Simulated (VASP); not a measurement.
# BaBe3H6 (Pmma) in VASP: a series of runs

The runs below take BaBe3H6 through single point, with PBE.

All numbers are computed with VASP 6.6.1; they aren't measurements. Logs are shortened: lines on timing, memory, paths and dates and some standing lists are left out, and cuts for length are marked.

## 1. The cell of the first run

The structure is orthorhombic, space group Pmma (No. 51). Conventional cell: a = 7.286 Å, b = 3.501 Å, c = 5.024 Å, α = 90.00°, β = 90.00°, γ = 90.00°. Ba (site symmetry mm2) has 10 Be at 2.47 to 3.02 Å and 18 H at 2.49 to 3.13 Å within 3.3 Å. Within 1.6 Å of Be (site symmetry m) lie 4 H at 1.19 to 1.20 Å. Within 1.6 Å of Be (site symmetry 2/m) lie 4 H at 1.19 Å. H (site symmetry 2/m) has 2 Be at 1.20 Å within 1.6 Å. H (site symmetry mm2) has 2 Be at 1.19 Å within 1.6 Å. Within 1.8 Å of H (site symmetry 1) lie 2 Be at 1.19 Å and 3 H at 1.63 to 1.75 Å.

The cell was generated, and may not be a known phase.

## 2. Single point, PBE

File INCAR:

```
SYSTEM = BaBe3H6
PREC = Accurate ; ENCUT = 520
EDIFF = 1E-6 ; ISMEAR = 0
SIGMA = 0.1 ; LREAL = Auto
LASPH = .TRUE. ; NELM = 80
ALGO = Normal ; ISIF = 2
LWAVE = .FALSE. ; LCHARG = .FALSE.
GGA = PE ; NBANDS = 38
```

File KPOINTS:

```
Automatic mesh
0
G
  4 6 4
  0 0 0
```

File POSCAR:

```
BaBe3H6
1.0
    7.2861788900      0.0000000000      0.0000000000
    0.0000000000      3.5012798800      0.0000000000
    0.0000000000      0.0000000000      5.0244842200
Ba Be H
2 6 12
Direct
    0.7500000000      0.0000000000      0.1667000000
    0.2500000000      0.0000000000      0.8333000000
    0.4130875300      0.5000000000      0.2018806100
    0.5869124700      0.5000000000      0.7981193900
    0.9130875300      0.5000000000      0.7981193900
    0.0869124700      0.5000000000      0.2018806100
    0.0000000000      0.0000000000      0.5000000000
    0.5000000000      0.0000000000      0.5000000000
    0.5000000000      0.5000000000      0.0000000000
    0.2500000000      0.5000000000      0.2018806100
    0.4565437600      0.2500000000      0.3509403100
    0.4565437600      0.7500000000      0.3509403100
    0.7500000000      0.5000000000      0.7981193900
    0.5434562400      0.2500000000      0.6490596900
    0.5434562400      0.7500000000      0.6490596900
    0.0000000000      0.5000000000      0.0000000000
    0.9565437600      0.2500000000      0.6490596900
    0.9565437600      0.7500000000      0.6490596900
    0.0434562400      0.2500000000      0.3509403100
    0.0434562400      0.7500000000      0.3509403100
```

Potentials or basis: VASP PAW PBE potentials, release 64 (Ba_sv, Be, H).

Started as:

```
$ cat potpaw_PBE.64/Ba_sv/POTCAR potpaw_PBE.64/Be/POTCAR potpaw_PBE.64/H/POTCAR > POTCAR
$ mpirun -np 1 vasp_std > vasp.out
```

OUTCAR:

```text
SYSTEM = BaBe3H6
   PREC = Accurate
   ENCUT = 520
   EDIFF = 1E-6
   ISMEAR = 0
   LREAL = Auto
   LASPH = .TRUE.
   NELM = 80
   ISIF = 2
   GGA = PE

 ion  position               nearest neighbor table
   1  0.750  0.000  0.167-   7 2.47   8 2.47  11 2.49  12 2.49  19 2.49  20 2.49  13 2.55  13 2.55
                            16 2.66   9 2.66   9 2.66  16 2.66   5 2.81   5 2.81   4 2.81   4 2.81
   2  0.250  0.000  0.833-   7 2.47   8 2.47  14 2.49  15 2.49  17 2.49  18 2.49  10 2.55  10 2.55
                            16 2.66   9 2.66   9 2.66  16 2.66   6 2.81   6 2.81   3 2.81   3 2.81
   3  0.413  0.500  0.202-  10 1.19  11 1.19  12 1.19   9 1.20   6 2.38   2 2.81   2 2.81   1 3.02
                             1 3.02
   4  0.587  0.500  0.798-  13 1.19  14 1.19  15 1.19   9 1.20   5 2.38   1 2.81   1 2.81   2 3.02
                             2 3.02
   5  0.913  0.500  0.798-  13 1.19  17 1.19  18 1.19  16 1.20   4 2.38   1 2.81   1 2.81   2 3.02
                             2 3.02
   6  0.087  0.500  0.202-  10 1.19  19 1.19  20 1.19  16 1.20   3 2.38   2 2.81   2 2.81   1 3.02
                             1 3.02
   7  0.000  0.000  0.500-  17 1.19  18 1.19  19 1.19  20 1.19   1 2.47   2 2.47
   8  0.500  0.000  0.500-  11 1.19  12 1.19  14 1.19  15 1.19   1 2.47   2 2.47
   9  0.500  0.500  0.000-   3 1.20   4 1.20   1 2.66   2 2.66   1 2.66   2 2.66
  10  0.250  0.500  0.202-   3 1.19   6 1.19   2 2.55   2 2.55
  11  0.457  0.250  0.351-   8 1.19   3 1.19   1 2.49
  12  0.457  0.750  0.351-   8 1.19   3 1.19   1 2.49
  13  0.750  0.500  0.798-   4 1.19   5 1.19   1 2.55   1 2.55
  14  0.543  0.250  0.649-   8 1.19   4 1.19   2 2.49
  15  0.543  0.750  0.649-   8 1.19   4 1.19   2 2.49
  16  0.000  0.500  0.000-   5 1.20   6 1.20   1 2.66   2 2.66   1 2.66   2 2.66
  17  0.957  0.250  0.649-   7 1.19   5 1.19   2 2.49
  18  0.957  0.750  0.649-   7 1.19   5 1.19   2 2.49
  19  0.043  0.250  0.351-   7 1.19   6 1.19   1 2.49
  20  0.043  0.750  0.351-   7 1.19   6 1.19   1 2.49

  LATTYP: Found a simple orthorhombic cell.
 ALAT       =     3.5012798800
 B/A-ratio  =     1.4350421538
 C/A-ratio  =     2.0810044154

  Lattice vectors:

 A1 = (   0.0000000000,   3.5012798800,   0.0000000000)
 A2 = (   0.0000000000,   0.0000000000,   5.0244842200)
 A3 = (   7.2861788900,   0.0000000000,   0.0000000000)

Analysis of symmetry for initial positions (statically):
=====================================================================
 Subroutine PRICEL returns:
 Original cell was already a primitive cell.

 Routine SETGRP: Setting up the symmetry group for a
 simple orthorhombic supercell.

 Subroutine GETGRP returns: Found  8 space group operations
 (whereof  4 operations were pure point group operations)
 out of a pool of  8 trial point group operations.

[... 163 lines left out ...]
   NELECT =      44.0000    total number of electrons
   NUPDOWN=      -1.0000    fix difference up-down
   EMIN   =  10.00;   EMAX   =-10.00  energy-range for DOS
   EFERMI =   0.00;   METHOD = LEGACY
   ISMEAR =     0;   SIGMA  =   0.10  broadening in eV -4-tet -1-fermi 0-gaus
   EFERMI_NEDOS =   21; number of points for ismear=-14 and -15
   IALGO  =     38    algorithm
   IMIX   =      4    mixing-type and parameters
     AMIX     =   0.40;   BMIX     =  1.00
     AMIX_MAG =   1.60;   BMIX_MAG =  1.00
  volume/ion in A,a.u.               =       6.41        43.25
  Fermi-wavevector in a.u.,A,eV,Ry     =   1.146268  2.166133 17.877122  1.313931
  Thomas-Fermi vector in A             =   2.282954
   LORBIT       =      0    0 simple, 1 ext, 2 COOP (PROOUT), +10 PAW based schemes
   GGA     = PE    functional components
   LHFCALC =     F    Hartree Fock is set to
   AEXX    =    0.0000 exact exchange contribution
   IVDW    =     0    specifies the selected vdW correction
   LEPSILON=     F    determine dielectric tensor
   LRPA    =     F    only Hartree local field effects (RPA)
 non-spin polarized calculation
 Gauss-broadening in eV      SIGMA  =   0.10
  energy-cutoff  :      520.00
  volume of cell :      128.18
 maximum number of plane-waves:      3480
   NGX = 27   NGY = 13   NGZ = 19

 number of electron      44.0000008 magnetization

 Free energy of the ion-electron system (eV)
  ---------------------------------------------------
  ext. energy  EPLUGINS =         0.00000000
  ---------------------------------------------------
  free energy    TOTEN  =       -48.62931051 eV

  energy without entropy =      -48.61340962  energy(sigma->0) =      -48.62136006

 E-fermi :   6.3264     XC(G=0): -10.5077

 val. band max:        6.3091740290   @ k =   0.0000   0.5000   0.5000
 cond. band min:       6.3316349227   @ k =   0.5000   0.0000   0.2500
 fundamental gap:      0.0224608937
 Fermi energy:         6.3263660298

 k-point     1 :       0.0000    0.0000    0.0000
  band No.  band energies     occupation
      1     -22.4147      2.00000
      2     -22.3256      2.00000
      3      -9.6347      2.00000
      4      -8.4624      2.00000
      5      -8.2845      2.00000
      6      -8.0675      2.00000
[... 877 lines left out ...]
     33      12.4451      0.00000
     34      12.4451      0.00000

 [... further k-points ...]

 [bands above 34 left out]

------------------------ aborting loop because EDIFF is reached ----------------------------------------

  FORCE on cell =-STRESS in cart. coord.  units (eV):
  Direction    XX          YY          ZZ          XY          YZ          ZX
  --------------------------------------------------------------------------------------
  -------------------------------------------------------------------------------------
  Total       48.9080510     55.8443332     57.8931396      0.0000000      0.0000000      0.0000000
  in kB      611.3258973    698.0259167    723.6349607      0.0000000      0.0000000      0.0000000
  external PRESSURE =     677.6622582 kB  Pullay stress =       0.0000000 kB

 VOLUME and BASIS-vectors are now :
 -----------------------------------------------------------------------------
  energy-cutoff  :      520.00
  volume of cell :      128.18
      direct lattice vectors                 reciprocal lattice vectors
     7.286178890  0.000000000  0.000000000     0.137246150  0.000000000  0.000000000
     0.000000000  3.501279880  0.000000000     0.000000000  0.285609844  0.000000000
     0.000000000  0.000000000  5.024484220     0.000000000  0.000000000  0.199025404

 POSITION                                       TOTAL-FORCE (eV/Angst)
 -----------------------------------------------------------------------------------
      5.46463      0.00000      0.83758         0.000000     -0.000000     -0.676493
      1.82154      0.00000      4.18690         0.000000     -0.000000      0.676493
      3.00983      1.75064      1.01435        -0.053149     -0.000000      0.744708
      4.27635      1.75064      4.01014         0.053149     -0.000000     -0.744708
      6.65292      1.75064      4.01014        -0.053149     -0.000000     -0.744708
      0.63326      1.75064      1.01435         0.053149     -0.000000      0.744708
[... 12 lines left out ...]
      0.31663      0.87532      1.76329         0.239320      0.407525     -1.020006
      0.31663      2.62596      1.76329         0.239320     -0.407525     -1.020006
 -----------------------------------------------------------------------------------
    total drift:                                0.000000      0.000000     -0.000000

  FREE ENERGIE OF THE ION-ELECTRON SYSTEM (eV)
  ---------------------------------------------------
  free  energy   TOTEN  =       -48.6293105130 eV

  energy  without entropy=      -48.6134096156  energy(sigma->0) =      -48.62136006
```

OSZICAR:

```text
N       E                     dE             d eps       ncg     rms          rms(c)
DAV:   1     0.184772556438E+03    0.18477E+03   -0.19704E+04  2736   0.105E+03
DAV:   2    -0.464915763543E+02   -0.23126E+03   -0.21919E+03  3710   0.223E+02
DAV:   3    -0.584575727836E+02   -0.11966E+02   -0.11716E+02  3760   0.504E+01
DAV:   4    -0.587689659581E+02   -0.31139E+00   -0.30994E+00  3856   0.667E+00
DAV:   5    -0.587755537168E+02   -0.65878E-02   -0.65845E-02  3652   0.889E-01    0.206E+01
DAV:   6    -0.508356519765E+02    0.79399E+01   -0.56801E+00  3402   0.142E+01    0.122E+01
DAV:   7    -0.486318649174E+02    0.22038E+01   -0.84501E+00  3524   0.139E+01    0.209E+00
DAV:   8    -0.486259576734E+02    0.59072E-02   -0.10792E+00  3320   0.455E+00    0.793E-01
DAV:   9    -0.486272719421E+02   -0.13143E-02   -0.37104E-02  3434   0.888E-01    0.467E-01
DAV:  10    -0.486290698520E+02   -0.17979E-02   -0.87996E-03  3382   0.464E-01    0.138E-01
DAV:  11    -0.486292336227E+02   -0.16377E-03   -0.49958E-04  3372   0.101E-01    0.680E-02
DAV:  12    -0.486293091908E+02   -0.75568E-04   -0.14368E-04  3278   0.587E-02    0.101E-02
DAV:  13    -0.486293104440E+02   -0.12532E-05   -0.14103E-05  3474   0.200E-02    0.401E-03
DAV:  14    -0.486293105130E+02   -0.69058E-07   -0.19558E-06  2792   0.730E-03
   1 F= -.48629311E+02 E0= -.48621360E+02  d E =-.159009E-01
```

stdout:

```text
POSCAR found type information on POSCAR BaBeH
 POSCAR found :  3 types and      20 ions
 scaLAPACK will be used
 LDA part: xc-table for (Slater+PW92), standard interpolation
 POSCAR, INCAR and KPOINTS ok, starting setup
 FFT: planning ... GRIDC
 FFT: planning ... GRID_SOFT
 FFT: planning ... GRID
 WAVECAR not read
 entering main loop
```

Wall time 4.8 min (1 thread of Intel Xeon Platinum 8259CL at 2.50GHz (Skylake/Cascade Lake), shared host); peak memory 0.3 GiB.

Results:

| Quantity | Value |
| --- | --- |
| Free energy | -48.6293 eV |
| Pressure | 67.8 GPa |
| Largest force | 1.124 eV/Å |
| Band gap on the k mesh | zero (bands 22 and 23 overlap by 1.39 eV) |

Forces in eV/Å, atoms in the order of the input:
```
Ba   0.000  0.000 -0.676
Ba   0.000  0.000  0.676
Be  -0.053  0.000  0.745
Be   0.053  0.000 -0.745
Be  -0.053  0.000 -0.745
Be   0.053  0.000  0.745
Be   0.000  0.000  0.000
Be   0.000  0.000  0.000
H    0.000  0.000  0.000
H    0.000  0.000 -0.675
H   -0.239  0.408 -1.020
H   -0.239 -0.408 -1.020
H    0.000  0.000  0.675
H    0.239  0.408  1.020
H    0.239 -0.408  1.020
H    0.000  0.000  0.000
H   -0.239  0.408  1.020
H   -0.239 -0.408  1.020
H    0.239  0.408 -1.020
H    0.239 -0.408 -1.020
```

Stress tensor (GPa, compression positive):
```
61.13  0.00  0.00
 0.00 69.80  0.00
 0.00  0.00 72.36
```

Caveat: the stress differs along the axes, from 61 to 72 GPa; spin-orbit coupling is left out, which moves the levels of the heavy elements; forces of over 1 eV/Å act on the atoms, so gaps and moduli don't describe the material at rest.

[end of part 1 of 2]

The gap in the log of VASP goes by the Fermi energy; the results here count the filled bands.